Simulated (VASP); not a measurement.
Write the native input for VASP 6.6.1 that does the following.

```
Task                   : electric field gradients
Functional             : PBE
Potentials or basis    : VASP PAW PBE potentials, release 64 (Ag)
Cutoff                 : 520 eV
k mesh                 : 12 × 12 × 12
Occupations            : fermi-dirac, width 0.05 eV
Spin                   : no spin polarisation
Dipole correction      : no
Further INCAR settings : ALGO = Normal; EDIFF = 1e-08; NBANDS = 12
```

The structure of Ag lies in POSCAR:

```
Ag
1.0
    2.6957643770      0.0000000000      0.0000000000
    0.0000000000      2.6957643770      0.0000000000
    0.0000000000      0.0000000000      2.6957643770
Ag
1
Direct
    0.0000000000      0.0000000000      0.0000000000
```

This cell differs from its parent crystal: volume scaled by 0.9405.

The input as run:

INCAR

```
PREC     = Accurate       # precision mode
ENCUT    = 520            # plane-wave cutoff, eV
EDIFF    = 1E-8           # SCF threshold, eV
ISMEAR   = -1             # smearing method
SIGMA    = 0.05           # smearing width, eV
LREAL    = F              # projectors in reciprocal space
LASPH    = T              # aspherical terms in the spheres
NELM     = 60             # most SCF steps
ALGO     = Normal         # electronic algorithm
ISIF     = 2              # what is computed and relaxed
LWAVE    = F              # write WAVECAR
LCHARG   = F              # write CHGCAR
GGA      = PE             # functional
LEFG     = T            
NBANDS   = 12             # bands
```

KPOINTS

```
Automatic mesh
0
Gamma
  12 12 12
```

Potentials or basis: VASP PAW PBE potentials, release 64 (Ag).

Launch:

```bash
$ cat potpaw_PBE.64/Ag/POTCAR > POTCAR
$ mpirun -np 1 vasp_std > vasp.out
```

It gave:

```json
{
 "Pressure": "4.7 GPa"
}
```

Caveat: without QUAD_EFG the Cq values of the log hold for a quadrupole moment of 1 mb, not for the nuclei.

It took 10 s on 1 thread of Intel(R) Xeon(R) 6975P-C (Granite Rapids), with other jobs on the host, peak memory 0.13 GiB.
